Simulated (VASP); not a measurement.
# CdIn2O4 (Fd-3m) in VASP: notebook, part 2 of 2

VASP 6.6.1. The steps go on from the part before.

### Step 3. Single point, PBE

This run uses another cell than the first one, of 13.91 Å³/atom.

INCAR reads:

```
SYSTEM = CdIn2O4
PREC = Accurate ; ENCUT = 600
EDIFF = 1E-6 ; ISMEAR = -1
SIGMA = 0.02 ; LREAL = .False.
LASPH = .True. ; NELM = 120
ALGO = Normal ; ISIF = 2
LWAVE = .False. ; LCHARG = .False.
GGA = PE ; NBANDS = 75
GGA_COMPAT = .False.
```

KPOINTS reads:

```
Automatic mesh
0
Gamma
  6 6 6
  0 0 0
```

POSCAR reads:

```
CdIn2O4
1.0
    0.0000000000      4.6003628490      4.6003628490
    4.6003628490      0.0000000000      4.6003628490
    4.6003628490      4.6003628490      0.0000000000
Cd In O
2 4 8
Direct
    0.0000000000      0.0000000000      0.0000000000
    0.2500000000      0.2500000000      0.2500000000
    0.6250000000      0.6250000000      0.6250000000
    0.1250000000      0.6250000000      0.6250000000
    0.6250000000      0.6250000000      0.1250000000
    0.6250000000      0.1250000000      0.6250000000
    0.8618762711      0.8618762711      0.8618762711
    0.8356288134      0.3881237289      0.3881237289
    0.8618762711      0.8618762711      0.4143711866
    0.3881237289      0.8356288134      0.3881237289
    0.4143711866      0.8618762711      0.8618762711
    0.3881237289      0.3881237289      0.3881237289
    0.8618762711      0.4143711866      0.8618762711
    0.3881237289      0.3881237289      0.8356288134
```

Potentials or basis: VASP PAW PBE potentials, release 64 (Cd, In_d, O).

Launch:

```bash
$ cat potpaw_PBE.64/Cd/POTCAR potpaw_PBE.64/In_d/POTCAR potpaw_PBE.64/O/POTCAR > POTCAR
$ mpirun -np 1 vasp_std > vasp.out
```

OUTCAR:

```text
SYSTEM = CdIn2O4
   PREC = Accurate
   ENCUT = 600
   EDIFF = 1E-6
   ISMEAR = -1
   LREAL = .False.
   LASPH = .True.
   NELM = 120
   ISIF = 2
   GGA = PE

 ion  position               nearest neighbor table
   1  0.000  0.000  0.000-   9 2.20  11 2.20  13 2.20   7 2.20   4 3.81   5 3.81   3 3.81   4 3.81
                             6 3.81   4 3.81   5 3.81   6 3.81   3 3.81   5 3.81   6 3.81   3 3.81
   2  0.250  0.250  0.250-   8 2.20  10 2.20  14 2.20  12 2.20   5 3.81   6 3.81   4 3.81   3 3.81
                             4 3.81   6 3.81   3 3.81   4 3.81   5 3.81   3 3.81   5 3.81   6 3.81
   3  0.625  0.625  0.625-   8 2.19   9 2.19  10 2.19  11 2.19  13 2.19  14 2.19   4 3.25   5 3.25
                             6 3.25   5 3.25   6 3.25   4 3.25   1 3.81   2 3.81   1 3.81   2 3.81
   4  0.125  0.625  0.625-   7 2.19  12 2.19  10 2.19   9 2.19  13 2.19  14 2.19   3 3.25   5 3.25
                             6 3.25   3 3.25   5 3.25   6 3.25   2 3.81   1 3.81   2 3.81   2 3.81
   5  0.625  0.625  0.125-   7 2.19  12 2.19  10 2.19  11 2.19   8 2.19  13 2.19   3 3.25   3 3.25
                             4 3.25   6 3.25   6 3.25   4 3.25   2 3.81   2 3.81   1 3.81   1 3.81
   6  0.625  0.125  0.625-   7 2.19  12 2.19   9 2.19  11 2.19   8 2.19  14 2.19   3 3.25   5 3.25
                             3 3.25   4 3.25   5 3.25   4 3.25   2 3.81   2 3.81   2 3.81   1 3.81
   7  0.862  0.862  0.862-   4 2.19   5 2.19   6 2.19   1 2.20
   8  0.836  0.388  0.388-   3 2.19   5 2.19   6 2.19   2 2.20
   9  0.862  0.862  0.414-   3 2.19   4 2.19   6 2.19   1 2.20
  10  0.388  0.836  0.388-   3 2.19   4 2.19   5 2.19   2 2.20
  11  0.414  0.862  0.862-   3 2.19   5 2.19   6 2.19   1 2.20
  12  0.388  0.388  0.388-   4 2.19   5 2.19   6 2.19   2 2.20
  13  0.862  0.414  0.862-   3 2.19   4 2.19   5 2.19   1 2.20
  14  0.388  0.388  0.836-   3 2.19   4 2.19   6 2.19   2 2.20

  LATTYP: Found a face centered cubic cell.
 ALAT       =     9.2007256980

  Lattice vectors:

 A1 = (   0.0000000000,   4.6003628490,   4.6003628490)
 A2 = (   4.6003628490,   0.0000000000,   4.6003628490)
 A3 = (   4.6003628490,   4.6003628490,   0.0000000000)

Analysis of symmetry for initial positions (statically):
=====================================================================
 Subroutine PRICEL returns:
 Original cell was already a primitive cell.

 Routine SETGRP: Setting up the symmetry group for a
 face centered cubic supercell.

 Subroutine GETGRP returns: Found 48 space group operations
 (whereof 24 operations were pure point group operations)
 out of a pool of 48 trial point group operations.

The static configuration has the point symmetry T_d .
 The point group associated with its full space group is O_h .

Analysis of symmetry for dynamics (positions and initial velocities):
=====================================================================
 Subroutine PRICEL returns:
 Original cell was already a primitive cell.

 Routine SETGRP: Setting up the symmetry group for a
 face centered cubic supercell.

 Subroutine GETGRP returns: Found 48 space group operations
 (whereof 24 operations were pure point group operations)
 out of a pool of 48 trial point group operations.

The dynamic configuration has the point symmetry T_d .
 The point group associated with its full space group is O_h .

 Subroutine INISYM returns: Found 48 space group operations
 (whereof 24 operations are pure point group operations),
 and found     1 'primitive' translations

[... 100 lines left out ...]
   PREC   = accura    normal or accurate (medium, high low for compatibility)
   ISTART =      0    job   : 0-new  1-cont  2-samecut
   ICHARG =      2    charge: 1-file 2-atom 10-const
   ISPIN  =      1    spin polarized calculation?
   LNONCOLLINEAR =      F non collinear calculations
   LSORBIT =      F    spin-orbit coupling
   LASPH  =      T    aspherical Exc in radial PAW
   ENCUT  =  600.0 eV  44.10 Ry    6.64 a.u.  12.99 12.99 12.99*2*pi/ulx,y,z
   NELM   =    120;   NELMIN=  2; NELMDL= -5     # of ELM steps
   EDIFF  = 0.1E-05   stopping-criterion for ELM
   LREAL  =      F    real-space projection
   EDIFFG = 0.1E-04   stopping-criterion for IOM
   NSW    =      0    number of steps for IOM
   IBRION =     -1    ionic relax: 0-MD 1-quasi-New 2-CG
   NFREE  =      0    steps in history (QN), initial steepest desc. (CG)
   ISIF   =      2    stress and relaxation
   ISYM   =      2    0-nonsym 1-usesym 2-fastsym
   POTIM  = 0.5000    time-step for ionic-motion
   TEBEG  =    0.0;   TEEND  =   0.0 temperature during run
   PSTRESS=    0.0 pullay stress
   NELECT =     124.0000    total number of electrons
   NUPDOWN=      -1.0000    fix difference up-down
   EMIN   =  10.00;   EMAX   =-10.00  energy-range for DOS
   EFERMI =   0.00;   METHOD = LEGACY
   ISMEAR =    -1;   SIGMA  =   0.02  broadening in eV -4-tet -1-fermi 0-gaus
   EFERMI_NEDOS =   21; number of points for ismear=-14 and -15
   IALGO  =     38    algorithm
   IMIX   =      4    mixing-type and parameters
     AMIX     =   0.40;   BMIX     =  1.00
     AMIX_MAG =   1.60;   BMIX_MAG =  1.00
  volume/ion in A,a.u.               =      13.91        93.86
  Fermi-wavevector in a.u.,A,eV,Ry     =   1.408467  2.661616 26.990951  1.983779
  Thomas-Fermi vector in A             =   2.530622
   LORBIT       =      0    0 simple, 1 ext, 2 COOP (PROOUT), +10 PAW based schemes
   GGA     = PE    functional components
   LHFCALC =     F    Hartree Fock is set to
   AEXX    =    0.0000 exact exchange contribution
   IVDW    =     0    specifies the selected vdW correction
   LEPSILON=     F    determine dielectric tensor
   LRPA    =     F    only Hartree local field effects (RPA)
 non-spin polarized calculation
  energy-cutoff  :      600.00
  volume of cell :      194.72
 maximum number of plane-waves:      6532
 NGX is ok and might be reduce to    54

 number of electron     123.9999995 magnetization

 Free energy of the ion-electron system (eV)
  ---------------------------------------------------
  ext. energy  EPLUGINS =         0.00000000
  ---------------------------------------------------
  free energy    TOTEN  =       -71.54847615 eV

  energy without entropy =      -71.54847615  energy(sigma->0) =      -71.54847615

 E-fermi :   4.0635     XC(G=0): -10.7454

 val. band max:        3.5188598051   @ k =   0.5000   0.0000   0.0000
 cond. band min:       4.5813090747   @ k =   0.0000   0.0000   0.0000
 fundamental gap:      1.0624492695
 Fermi energy:         4.0634747950

 k-point     1 :       0.0000    0.0000    0.0000
  band No.  band energies     occupation
      1     -13.8739      2.00000
      2     -13.2743      2.00000
      3     -13.2743      2.00000
      4     -13.2743      2.00000
      5     -12.9856      2.00000
      6     -12.7428      2.00000
[... 1221 lines left out ...]
     73      13.0466      0.00000
     74      13.0514      0.00000
 [bands above 74 left out]

------------------------ aborting loop because EDIFF is reached ----------------------------------------

  FORCE on cell =-STRESS in cart. coord.  units (eV):
  Direction    XX          YY          ZZ          XY          YZ          ZX
  --------------------------------------------------------------------------------------
  -------------------------------------------------------------------------------------
  Total        7.2952514      7.2952514      7.2952514      0.0000000      0.0000000      0.0000000
  in kB       60.0267165     60.0267165     60.0267165      0.0000000      0.0000000      0.0000000
  external PRESSURE =      60.0267165 kB  Pullay stress =       0.0000000 kB

 VOLUME and BASIS-vectors are now :
 -----------------------------------------------------------------------------
  energy-cutoff  :      600.00
  volume of cell :      194.72
      direct lattice vectors                 reciprocal lattice vectors
     0.000000000  4.600362849  4.600362849    -0.108687079  0.108687079  0.108687079
     4.600362849  0.000000000  4.600362849     0.108687079 -0.108687079  0.108687079
     4.600362849  4.600362849  0.000000000     0.108687079  0.108687079 -0.108687079

 POSITION                                       TOTAL-FORCE (eV/Angst)
 -----------------------------------------------------------------------------------
      0.00000      0.00000      0.00000         0.000000      0.000000      0.000000
      2.30018      2.30018      2.30018         0.000000      0.000000      0.000000
      5.75045      5.75045      5.75045         0.000000      0.000000      0.000000
      5.75045      3.45027      3.45027         0.000000      0.000000      0.000000
      3.45027      3.45027      5.75045         0.000000      0.000000      0.000000
      3.45027      5.75045      3.45027         0.000000      0.000000      0.000000
      7.92989      7.92989      7.92989         0.091548      0.091548      0.091548
      3.57102      5.62971      5.62971        -0.091548      0.091548      0.091548
      5.87120      5.87120      7.92989        -0.091548     -0.091548      0.091548
      5.62971      3.57102      5.62971         0.091548     -0.091548      0.091548
      7.92989      5.87120      5.87120         0.091548     -0.091548     -0.091548
      3.57102      3.57102      3.57102        -0.091548     -0.091548     -0.091548
      5.87120      7.92989      5.87120        -0.091548      0.091548     -0.091548
      5.62971      5.62971      3.57102         0.091548      0.091548     -0.091548
 -----------------------------------------------------------------------------------
    total drift:                               -0.000000     -0.000000      0.000000

  FREE ENERGIE OF THE ION-ELECTRON SYSTEM (eV)
  ---------------------------------------------------
  free  energy   TOTEN  =       -71.5484761517 eV

  energy  without entropy=      -71.5484761517  energy(sigma->0) =      -71.54847615
```

It took 11 min on 1 thread of Oxide Virtual Turin-like, shared host; peak memory 0.5 GiB.

What came out:

```
Free energy            : -71.5485 eV
Pressure               : 6.0 GPa
Largest force          : 0.159 eV/Å
Band gap on the k mesh : 1.06 eV (least direct gap 1.12 eV)
```

Forces in eV/Å, atoms in the order of the input:
```
Cd   0.000  0.000  0.000
Cd   0.000  0.000  0.000
In   0.000  0.000  0.000
In   0.000  0.000  0.000
In   0.000  0.000  0.000
In   0.000  0.000  0.000
O    0.092  0.092  0.092
O   -0.092  0.092  0.092
O   -0.092 -0.092  0.092
O    0.092 -0.092  0.092
O    0.092 -0.092 -0.092
O   -0.092 -0.092 -0.092
O   -0.092  0.092 -0.092
O    0.092  0.092 -0.092
```

Levels at points of the mesh, in eV from the valence-band top:
```csv
k point,band 60,band 61,band 62,band 63,band 64,band 65
"(0.00, 0.00, 0.00)",-0.09,-0.06,-0.06,1.06,5.06,5.74
"(0.50, 0.00, 0.00)",-0.30,0.00,0.00,3.76,3.93,5.97
"(0.50, 0.50, 0.00)",-0.20,-0.08,-0.08,4.55,4.55,6.04
```

Caveat: the cell stands under pressure; spin-orbit coupling is left out, which moves the levels of the heavy elements. PBE gaps usually lie below the measured ones, often by a third to a half.

### Step 4. Single point, LDA

This run uses another cell than the first one, of 13.91 Å³/atom.

INCAR reads:

```
SYSTEM = CdIn2O4
PREC = Accurate
ENCUT = 600
EDIFF = 1E-6
ISMEAR = 0
SIGMA = 0.01
LREAL = .False.
LASPH = .True.
NELM = 120
ALGO = Normal
ISIF = 2
LWAVE = .False.
LCHARG = .True.
LELF = .True.
LVHAR = .True.
NBANDS = 75
GGA_COMPAT = .False.
```

KPOINTS is that of step 3.

POSCAR is that of step 3.

Potentials or basis: VASP PAW LDA potentials, release 64 (Cd, In_d, O).

Launch:

```bash
$ cat potpaw_LDA.64/Cd/POTCAR potpaw_LDA.64/In_d/POTCAR potpaw_LDA.64/O/POTCAR > POTCAR
$ mpirun -np 1 vasp_std > vasp.out
```

Wall time 10 min (1 thread of Oxide Virtual Turin-like, shared host); peak memory 0.41 GiB.

The run converged. Its results:

```
Free energy            : -82.6959 eV
Pressure               : -4.3 GPa
Largest force          : 0.015 eV/Å
Band gap on the k mesh : 0.95 eV (least direct gap 1.00 eV)
```

Forces in eV/Å, atoms in the order of the input:
```
Cd   0.000  0.000  0.000
Cd   0.000  0.000  0.000
In   0.000  0.000  0.000
In   0.000  0.000  0.000
In   0.000  0.000  0.000
In   0.000  0.000  0.000
O   -0.009 -0.009 -0.009
O    0.009 -0.009 -0.009
O    0.009  0.009 -0.009
O   -0.009  0.009 -0.009
O   -0.009  0.009  0.009
O    0.009  0.009  0.009
O    0.009 -0.009  0.009
O   -0.009 -0.009  0.009
```

Levels at points of the mesh, in eV from the valence-band top:
```csv
k point,band 58,band 59,band 60,band 61,band 62,band 63,band 64,band 65,band 66,band 67
"(0.00, 0.00, 0.00)",-0.10,-0.10,-0.10,-0.06,-0.06,0.95,4.90,5.53,5.53,5.53
"(0.50, 0.00, 0.00)",-0.33,-0.32,-0.32,0.00,0.00,3.64,3.81,5.80,6.44,6.47
"(0.50, 0.50, 0.00)",-0.72,-0.22,-0.22,-0.08,-0.08,4.43,4.43,5.90,5.90,6.48
```

Caveat: the cell stands under tension; spin-orbit coupling is left out, which moves the levels of the heavy elements. A k mesh can miss the band edges.

### Step 5. Overview

```tsv
task	level	potentials or basis	cell	k mesh	cutoff (eV)	smearing	gap on the mesh (eV)	pressure (GPa)	largest force (eV/Å)
relaxation of cell and atoms	r2SCAN	VASP PAW PBE potentials, release 64 (Cd, In_d, O)	relaxed from a = 6.587 Å, angles 60.0°, 14 atoms, atomic positions A	4 × 4 × 4	660	fermi-dirac 0.02 eV	1.54	0.0	-
single point	PBE	VASP PAW PBE potentials, release 64 (Cd, In_d, O)	a = 6.506 Å, angles 60.0°, 14 atoms, atomic positions B	6 × 6 × 6	600	fermi-dirac 0.02 eV	1.06	6.0	0.16
single point	LDA	VASP PAW LDA potentials, release 64 (Cd, In_d, O)	a = 6.506 Å, angles 60.0°, 14 atoms, atomic positions B	6 × 6 × 6	600	gaussian 0.01 eV	0.95	-4.3	0.01
```

Alike in all rows: no spin polarisation.

Caveats: spin-orbit coupling is left out, which moves the levels of the heavy elements; the PAW data sets were made with another functional, which shifts forces and pressure a little (at least some runs); the cell stands under pressure (at least some runs); the cell stands under tension (at least some runs).

Total energies depend on the potentials used, so only differences within one code and one set of settings carry meaning.
